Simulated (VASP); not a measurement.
Crystal: MnO2.

```
Mn O
1.0
     4.40000    0.00000    0.00000
     0.00000    4.40000    0.00000
     0.00000    0.00000    2.87000
Mn O
2 4
Cartesian
  0.0000 0.0000 0.0000
  2.2000 2.2000 1.4350
  1.3332 1.3332 0.0000
  0.8668 3.5332 1.4350
  3.0668 3.0668 0.0000
  3.5332 0.8668 1.4350
```

Base run:

| Property | Result |
| --- | --- |
| Program | VASP 6.6.1 |
| Functional | PBE |
| Potentials or basis | VASP PAW PBE potentials, release 64 (Mn_pv, O) |
| Cutoff | 520 eV |
| k mesh | 5 × 5 × 8 |
| Occupations | gaussian, width 0.05 eV |
| Spin | collinear spin, ferromagnetic start |
| Starting moments | [1.0, 1.0, 0.0, 0.0, 0.0, 0.0] μB |
| Fixed moment | 2 μB |
| Hubbard terms | Mn d U = 5.9 eV |

Its results: pressure 9.4 GPa; site moments Mn +1.22; O -0.10 μB; largest force 0.186 eV/Å.

Problem. After a change of settings the same cell gave: pressure 57.0 GPa; site moments Mn +3.97; O +0.39 μB; largest force 0.631 eV/Å. Which change was it?
A. fixed moment from 2 μB to 10 μB; moments at the start from [1.0, 1.0, 0.0, 0.0, 0.0, 0.0] to [5.0, 5.0, 0.0, 0.0, 0.0, 0.0]
B. fixed moment from 2 μB to 12 μB; moments at the start from [1.0, 1.0, 0.0, 0.0, 0.0, 0.0] to [6.0, 6.0, 0.0, 0.0, 0.0, 0.0]
C. fixed moment from 2 μB to 6 μB; moments at the start from [1.0, 1.0, 0.0, 0.0, 0.0, 0.0] to [3.0, 3.0, 0.0, 0.0, 0.0, 0.0]

Solution. A.

Caveats: the total moment is fixed, so each spin has its own Fermi level and the state may be an excited one; the run started ferromagnetic, and an antiferromagnetic order may lie lower in energy; the cell stands under pressure (at least some runs); the stress differs along the axes, from 54 to 64 GPa (at least some runs).

Timing: 4 timed runs behind this (PBE+U single point; inputs of 6 atoms) took 98 s to 2.1 min of wall time each, on one MPI rank of AMD EPYC 9R45 (Zen 5). Launch command: `mpirun -np 1 vasp_std > vasp.out`. The hosts were shared, so the times are rough.
